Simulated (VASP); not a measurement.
Runs of VASP 6.6.1 on Sc. The structure is that of space group Fm-3m (No. 225), or close to it. The cells are those of the table. This isn't the form of Sc at room conditions, which is hcp.

```tsv
cell	gap on the mesh (eV)	pressure (GPa)
a = 3.163 Å, angles 60.0°, 1 atom	none	3.2
a = 3.163, b = 3.163, c = 3.211 Å, angles 59.5, 59.5, 61.0°, 1 atom	none	2.2
a = 3.307 Å, angles 60.0°, 1 atom	none	-3.8
a = 3.188, b = 3.188, c = 3.115 Å, angles 60.8, 60.8, 58.5°, 1 atom	none	3.2
a = 3.163, b = 3.163, c = 3.115 Å, angles 60.5, 60.5, 59.0°, 1 atom	none	4.2
a = 3.139, b = 3.139, c = 3.163 Å, angles 59.7, 59.7, 60.5°, 1 atom	none	4.1
a = 3.259 Å, angles 60.0°, 1 atom	none	-1.8
a = 3.187, b = 3.187, c = 3.163 Å, angles 60.3, 60.3, 59.5°, 1 atom	none	2.2
a = 3.187, b = 3.187, c = 3.211 Å, angles 59.8, 59.8, 60.5°, 1 atom	none	(c)
a = 3.115 Å, angles 60.0°, 1 atom	none	6.3
a = 3.212, b = 3.212, c = 3.115 Å, angles 61.0, 61.0, 58.0°, 1 atom	none	(b)
a = 3.139, b = 3.139, c = 3.115 Å, angles 60.3, 60.3, 59.5°, 1 atom	none	(a)
```

Alike in all rows: task single point; level PBEsol; potentials or basis VASP PAW PBE potentials, release 64 (Sc_sv); no spin polarisation; k mesh 18 × 18 × 18; cutoff (eV) 520; smearing gaussian 0.15 eV.

Question: Fill in the values left out.

Answer: (a) 5.2; (b) 2.3; (c) 1.3.

Caveats: the PAW data sets were made with another functional, which shifts forces and pressure a little; the cell stands under pressure (at least some runs); the cell stands under tension (at least some runs).

A gap of «none» marks levels without a gap at the run's occupations.

Run times: 12 timed runs behind this (PBEsol single point) took 14 to 43 s of wall time each (median 31 s), on one MPI rank of Intel Xeon 6975P-C (Granite Rapids). Launch command: `mpirun -np 1 vasp_std > vasp.out`. The hosts were shared, so the times are rough.
